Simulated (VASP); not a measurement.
# ScHBr2 (P1) in VASP: relaxation of cell and atoms with PBE

Aim: the relaxation of cell and atoms of ScHBr2 with PBE.

Everything below comes from runs of VASP 6.6.1. Logs are shortened: lines on timing, memory, paths and dates and some standing lists are left out, and cuts for length are marked.

## 1. The cell of the first run

The typed cell holds 8 atoms: a = 5.290 Å, b = 5.266 Å, c = 8.052 Å, α = 89.08°, β = 90.98°, γ = 89.76°.

## 2. Relaxation of cell and atoms, PBE

The input, INCAR:

```
SYSTEM = ScHBr2
PREC     = Accurate       ! precision mode
ENCUT    = 600            ! plane-wave cutoff, eV
EDIFF    = 1E-7           ! SCF threshold, eV
ISMEAR   = 0              ! smearing method
SIGMA    = 0.1            ! smearing width, eV
LREAL    = .FALSE.        ! projectors in reciprocal space
LASPH    = .TRUE.         ! aspherical terms in the spheres
NELM     = 80             ! most SCF steps
ALGO     = Normal         ! electronic algorithm
ISIF     = 3              ! what is computed and relaxed
LWAVE    = .FALSE.        ! write WAVECAR
LCHARG   = .FALSE.        ! write CHGCAR
GGA      = PE             ! functional
IBRION   = 2              ! ionic algorithm
NSW      = 80             ! ionic steps
EDIFFG   = -0.025         ! ionic threshold
```

The input, KPOINTS:

```
Automatic mesh
0
G
  4 4 2
  0 0 0
```

The input, POSCAR:

```
ScHBr2
1.0
    5.2901120204      0.0112010256     -0.0456847209
    0.0112010256      5.2660744572      0.0430296405
   -0.0680920405      0.0641347034      8.0511151368
Sc H Br
2 2 4
Direct
    1.0066190024      0.9591386451      0.5217905416
   -0.0098077876      0.0079725427     -0.0031808174
    1.0158487994     -0.0512807016      0.2524318395
    1.0070847126      0.0122751608      0.7097287066
    0.5076118500      0.9634148231      0.4993066126
    0.4718462326      0.0591212036      0.0085112062
    0.0112173962      0.5378054554      0.5216274664
   -0.0104202055      0.5115528709     -0.0102155556
```

Potentials or basis: VASP PAW PBE potentials, release 64 (Sc_sv, H, Br).

On the command line:

```
$ cat potpaw_PBE.64/Sc_sv/POTCAR potpaw_PBE.64/H/POTCAR potpaw_PBE.64/Br/POTCAR > POTCAR
$ mpirun -np 1 vasp_std > vasp.out
```

OUTCAR:

```text
SYSTEM = ScHBr2
   PREC = Accurate
   ENCUT = 600
   EDIFF = 1E-7
   ISMEAR = 0
   LREAL = .FALSE.
   LASPH = .TRUE.
   NELM = 80
   ISIF = 3
   GGA = PE
   IBRION = 2
   NSW = 80
   EDIFFG = -0.025

 ion  position               nearest neighbor table
   1  0.007  0.959  0.522-   4 1.54   7 2.22   5 2.64   5 2.66   7 3.05
   2  0.990  0.008  0.997-   3 2.08   6 2.56   8 2.62   8 2.65   6 2.76
   3  0.016  0.949  0.252-   2 2.08
   4  0.007  0.012  0.710-   1 1.54
   5  0.508  0.963  0.499-   1 2.64   1 2.66
   6  0.472  0.059  0.009-   2 2.56   2 2.76
   7  0.011  0.538  0.522-   1 2.22   1 3.05
   8  0.990  0.512  0.990-   2 2.62   2 2.65

  LATTYP: Found a triclinic cell.
 ALAT       =    10.9941149021
 B/A-ratio  =     0.4811957293
 C/A-ratio  =     0.4790073792
 COS(alpha) =     0.0041734892
 COS(beta)  =     0.4692118982
 COS(gamma) =     0.4956996603

  Lattice vectors:

 A1 = (  -5.3694050865,  -5.2131407794,   8.0537702172)
 A2 = (  -5.2901120204,  -0.0112010256,   0.0456847209)
 A3 = (  -0.0112010256,  -5.2660744572,  -0.0430296405)

Analysis of symmetry for initial positions (statically):
=====================================================================
 Subroutine PRICEL returns:
 Original cell was already a primitive cell.

 Routine SETGRP: Setting up the symmetry group for a
 triclinic supercell.

 Subroutine GETGRP returns: Found  1 space group operations
 (whereof  1 operations were pure point group operations)
 out of a pool of  2 trial point group operations.

The static configuration has the point symmetry C_1 .

Analysis of symmetry for dynamics (positions and initial velocities):
=====================================================================
 Subroutine PRICEL returns:
 Original cell was already a primitive cell.

 Routine SETGRP: Setting up the symmetry group for a
 triclinic supercell.

 Subroutine GETGRP returns: Found  1 space group operations
 (whereof  1 operations were pure point group operations)
 out of a pool of  2 trial point group operations.

The dynamic configuration has the point symmetry C_1 .

 Subroutine INISYM returns: Found  1 space group operations
 (whereof  1 operations are pure point group operations),
 and found     1 'primitive' translations

----------------------------------------------------------------------------------------

                                     Primitive cell

  volume of cell :     224.2569

  direct lattice vectors                    reciprocal lattice vectors
     5.290112020  0.011201026 -0.045684721     0.189046629 -0.000415197  0.001602163
     0.011201026  5.266074457  0.043029641    -0.000415197  0.189908043 -0.001516308
    -0.068092041  0.064134703  8.051115137     0.001074933 -0.001017330  0.124223592

  length of vectors
     5.290321138  5.266262166  8.051658508     0.189053874  0.189914551  0.124232408

  position of ions in fractional coordinates (direct lattice)
     0.006619002  0.959138645  0.521790542
     0.990192212  0.007972543  0.996819183
     0.015848799  0.948719298  0.252431839
     0.007084713  0.012275161  0.709728707
     0.507611850  0.963414823  0.499306613
     0.471846233  0.059121204  0.008511206
     0.011217396  0.537805455  0.521627466
     0.989579795  0.511552871  0.989784444

  ion indices of the primitive-cell ions
   primitive index   ion index
                 1           1
                 2           2
                 3           3
                 4           4
                 5           5
                 6           6
                 7           7
                 8           8

----------------------------------------------------------------------------------------

 KPOINTS: Automatic mesh

Automatic generation of k-mesh.
 Grid dimensions read from file:
 generate k-points for:    4    4    2

 Generating k-lattice:

  Cartesian coordinates                     Fractional coordinates (reciprocal lattice)
     0.047261657 -0.000103799  0.000400541     0.250000000  0.000000000  0.000000000
    -0.000103799  0.047477011 -0.000379077    -0.000000000  0.250000000 -0.000000000
     0.000537466 -0.000508665  0.062111796     0.000000000 -0.000000000  0.500000000

  Length of vectors
     0.047263469  0.047478638  0.062116204

  Shift w.r.t. Gamma in fractional coordinates (k-lattice)
     0.000000000  0.000000000  0.000000000

 Subroutine IBZKPT returns following result:
 ===========================================

 Found     20 irreducible k-points:

 Following reciprocal coordinates:
            Coordinates               Weight
  0.000000  0.000000  0.000000      1.000000
  0.250000 -0.000000  0.000000      2.000000
  0.500000 -0.000000  0.000000      1.000000
 -0.000000  0.250000 -0.000000      2.000000
  0.250000  0.250000 -0.000000      2.000000
  0.500000  0.250000 -0.000000      2.000000
[... 12 lines left out ...]
  0.250000  0.500000  0.500000      2.000000
  0.500000  0.500000  0.500000      1.000000
   k-points           NKPTS =     20   k-points in BZ     NKDIM =     20   number of bands    NBANDS=     31
   number of dos      NEDOS =    301   number of ions     NIONS =      8
   total plane-waves  NPLWV = 112896
   dimension x,y,z NGX =    42 NGY =   42 NGZ =   64
   dimension x,y,z NGXF=    84 NGYF=   84 NGZF=  128
   ions per type =               2   2   4
   NGX,Y,Z   is equivalent  to a cutoff of  13.20, 13.26, 13.21 a.u.
   NGXF,Y,Z  is equivalent  to a cutoff of  26.40, 26.52, 26.43 a.u.
 SYSTEM =  ScHBr2
   PREC   = accura    normal or accurate (medium, high low for compatibility)
   ISTART =      0    job   : 0-new  1-cont  2-samecut
   ICHARG =      2    charge: 1-file 2-atom 10-const
   ISPIN  =      1    spin polarized calculation?
   LNONCOLLINEAR =      F non collinear calculations
   LSORBIT =      F    spin-orbit coupling
   LASPH  =      T    aspherical Exc in radial PAW
   ENCUT  =  600.0 eV  44.10 Ry    6.64 a.u.  10.57 10.52 16.08*2*pi/ulx,y,z
   NELM   =     80;   NELMIN=  2; NELMDL= -5     # of ELM steps
   EDIFF  = 0.1E-06   stopping-criterion for ELM
   LREAL  =      F    real-space projection
   EDIFFG = -.3E-01   stopping-criterion for IOM
   NSW    =     80    number of steps for IOM
   IBRION =      2    ionic relax: 0-MD 1-quasi-New 2-CG
   NFREE  =      1    steps in history (QN), initial steepest desc. (CG)
   ISIF   =      3    stress and relaxation
   ISYM   =      2    0-nonsym 1-usesym 2-fastsym
   POTIM  = 0.5000    time-step for ionic-motion
   TEBEG  =    0.0;   TEEND  =   0.0 temperature during run
   PSTRESS=    0.0 pullay stress
   NELECT =      52.0000    total number of electrons
   NUPDOWN=      -1.0000    fix difference up-down
   EMIN   =  10.00;   EMAX   =-10.00  energy-range for DOS
   EFERMI =   0.00;   METHOD = LEGACY
   ISMEAR =     0;   SIGMA  =   0.10  broadening in eV -4-tet -1-fermi 0-gaus
   EFERMI_NEDOS =   21; number of points for ismear=-14 and -15
   IALGO  =     38    algorithm
   IMIX   =      4    mixing-type and parameters
     AMIX     =   0.40;   BMIX     =  1.00
     AMIX_MAG =   1.60;   BMIX_MAG =  1.00
  volume/ion in A,a.u.               =      28.03       189.17
  Fermi-wavevector in a.u.,A,eV,Ry     =   1.005759  1.900609 13.762994  1.011552
  Thomas-Fermi vector in A             =   2.138459
   LORBIT       =      0    0 simple, 1 ext, 2 COOP (PROOUT), +10 PAW based schemes
   GGA     = PE    functional components
   LHFCALC =     F    Hartree Fock is set to
   AEXX    =    0.0000 exact exchange contribution
   IVDW    =     0    specifies the selected vdW correction
   LEPSILON=     F    determine dielectric tensor
   LRPA    =     F    only Hartree local field effects (RPA)
 conjugate gradient relaxation of ions
 non-spin polarized calculation
 Gauss-broadening in eV      SIGMA  =   0.10
  energy-cutoff  :      600.00
  volume of cell :      224.26
 maximum number of plane-waves:      7506
   NGX = 21   NGY = 21   NGZ = 33

--------------------------------------- Ionic step        1  -------------------------------------------

 number of electron      51.9999990 magnetization

 Free energy of the ion-electron system (eV)
  ---------------------------------------------------
  ext. energy  EPLUGINS =         0.00000000
  ---------------------------------------------------
  free energy    TOTEN  =       -33.20432226 eV

  energy without entropy =      -33.20432226  energy(sigma->0) =      -33.20432226

------------------------ aborting loop because EDIFF is reached ----------------------------------------

  FORCE on cell =-STRESS in cart. coord.  units (eV):
  Direction    XX          YY          ZZ          XY          YZ          ZX
  --------------------------------------------------------------------------------------
  -------------------------------------------------------------------------------------
  Total        0.4441194      8.9224855      2.9960503     -0.1334170      1.1827249     -0.0193600
  in kB        3.1729596     63.7456578     21.4049326     -0.9531821      8.4498405     -0.1383150
  external PRESSURE =      29.4411833 kB  Pullay stress =       0.0000000 kB
[... 107 lines left out ...]
  FREE ENERGIE OF THE ION-ELECTRON SYSTEM (eV)
  ---------------------------------------------------
  free  energy   TOTEN  =       -34.4910871845 eV

  energy  without entropy=      -34.4910871845  energy(sigma->0) =      -34.49108718

[... ionic steps 4 to 20 ...]

--------------------------------------- Ionic step       21  -------------------------------------------

 number of electron      51.9999999 magnetization

------------------------ aborting loop because EDIFF is reached ----------------------------------------

  FORCE on cell =-STRESS in cart. coord.  units (eV):
  Direction    XX          YY          ZZ          XY          YZ          ZX
  --------------------------------------------------------------------------------------
  -------------------------------------------------------------------------------------
  Total       -0.1369183     -0.1089706      0.0177192      0.0297231     -0.0015252     -0.0028892
  in kB       -1.0017641     -0.7972847      0.1296430      0.2174693     -0.0111593     -0.0211390
  external PRESSURE =      -0.5564686 kB  Pullay stress =       0.0000000 kB
[... 27 lines left out ...]
  energy  without entropy=      -34.8540678864  energy(sigma->0) =      -34.85406789

--------------------------------------- Ionic step       22  -------------------------------------------

 number of electron      52.0000000 magnetization

 E-fermi :  -0.0242     XC(G=0):  -7.6310

 val. band max:       -0.5068444607   @ k =   0.0000   0.0000   0.0000
 cond. band min:       1.2870582613   @ k =   0.0000   0.0000   0.0000
 fundamental gap:      1.7939027220
 Fermi energy:        -0.0241812667

 k-point     1 :       0.0000    0.0000    0.0000
  band No.  band energies     occupation
      1     -50.0850      2.00000
      2     -50.0121      2.00000
      3     -28.7350      2.00000
      4     -28.7346      2.00000
      5     -28.6675      2.00000
      6     -28.6598      2.00000
[... 708 lines left out ...]
  energy  without entropy=      -34.8541054785  energy(sigma->0) =      -34.85410548

--------------------------------------- Ionic step       23  -------------------------------------------

 number of electron      52.0000002 magnetization

 Free energy of the ion-electron system (eV)
  ---------------------------------------------------
  ext. energy  EPLUGINS =         0.00000000
  ---------------------------------------------------
  free energy    TOTEN  =       -34.85461789 eV

  energy without entropy =      -34.85461789  energy(sigma->0) =      -34.85461789

 E-fermi :   0.0096     XC(G=0):  -7.6419

 val. band max:       -0.4832468094   @ k =   0.0000   0.0000   0.0000
 cond. band min:       1.3105798284   @ k =   0.0000   0.0000   0.0000
 fundamental gap:      1.7938266378
 Fermi energy:         0.0095545738

 k-point     1 :       0.0000    0.0000    0.0000
  band No.  band energies     occupation
      1     -50.0531      2.00000
      2     -49.9770      2.00000
      3     -28.7047      2.00000
      4     -28.7044      2.00000
      5     -28.6343      2.00000
      6     -28.6265      2.00000
[... 704 lines left out ...]
  FREE ENERGIE OF THE ION-ELECTRON SYSTEM (eV)
  ---------------------------------------------------
  free  energy   TOTEN  =       -34.8546178942 eV

  energy  without entropy=      -34.8546178942  energy(sigma->0) =      -34.85461789

 reached required accuracy - stopping structural energy minimisation
```

It took 20 min on 1 thread of AMD EPYC 9R45 (Zen 5), shared host; peak memory 0.42 GiB.

Results:

```yaml
Free_energy: -34.8546 eV
Relaxed_volume: 27.29 Å³/atom
Relaxed_cell: a = 5.279 Å, b = 5.278 Å, c = 7.838 Å, α = 89.73°, β = 89.99°, γ = 90.01°
Space_group_after_relaxing_to_0.1_Å: Pm (No. 6)
Energy_gained_by_relaxing: 206.3 meV/atom
Ionic_steps: 23
Pressure_after_relaxing: 0.1 GPa
Largest_force_after_relaxing: 0.025 eV/Å
Band_gap_on_the_k_mesh: 1.79 eV
```

Forces in eV/Å, atoms in the order of the input:
```
Sc  -0.010  0.012  0.002
Sc   0.010 -0.008 -0.016
H    0.012 -0.015 -0.008
H    0.006  0.014  0.011
Br  -0.013  0.015  0.007
Br  -0.013 -0.021 -0.003
Br  -0.002 -0.008  0.006
Br   0.010  0.011  0.002
```

Step by step:
```
step  energy change (eV)  largest force (eV/Å)  pressure (GPa)  volume (Å³)
   1              0.0000                5.4694            2.94       224.26
   2             -1.2425                0.3813           -2.75       241.23
   3             -1.2868                0.7720           -2.04       237.08
   4             -1.4766                0.4998           -0.78       225.79
   5             -1.5309                0.5632            0.58       216.79
   6             -1.5777                0.2922            0.30       216.78
   7             -1.5844                0.2196            0.21       216.75
   8             -1.6010                0.1630            0.02       218.10
   9             -1.6083                0.1498           -0.17       219.82
  10             -1.6176                0.1474           -0.03       219.12
  11             -1.6260                0.1802            0.31       217.56
  12             -1.6314                0.1578            0.23       217.86
  13             -1.6417                0.1068            0.00       218.77
  14             -1.6351                0.1464           -0.43       220.55
  15             -1.6435                0.0834           -0.14       219.33
  16             -1.6459                0.0596           -0.05       218.86
  17             -1.6467                0.0406            0.05       218.39
  18             -1.6474                0.0403            0.03       218.52
  19             -1.6482                0.0436           -0.02       218.90
  20             -1.6489                0.0372           -0.03       218.93
  21             -1.6497                0.0309           -0.06       218.98
  22             -1.6498                0.0295           -0.06       218.99
  23             -1.6503                0.0248            0.06       218.36
```

Final structure:
```
Sc H Br
1.0
     5.27879   -0.00022    0.00053
    -0.00054    5.27761    0.01180
    -0.00002    0.01954    7.83789
Sc H Br
2 2 4
Direct
  0.00095 0.98919 0.50028
  0.97967 0.02262 0.00032
  0.01094 0.99444 0.24940
  0.01188 0.98991 0.75126
  0.50652 0.98184 0.50006
  0.48992 0.01937 0.00084
  0.01041 0.48815 0.49852
  0.98972 0.51449 0.99931
```

A k mesh can miss the band edges.
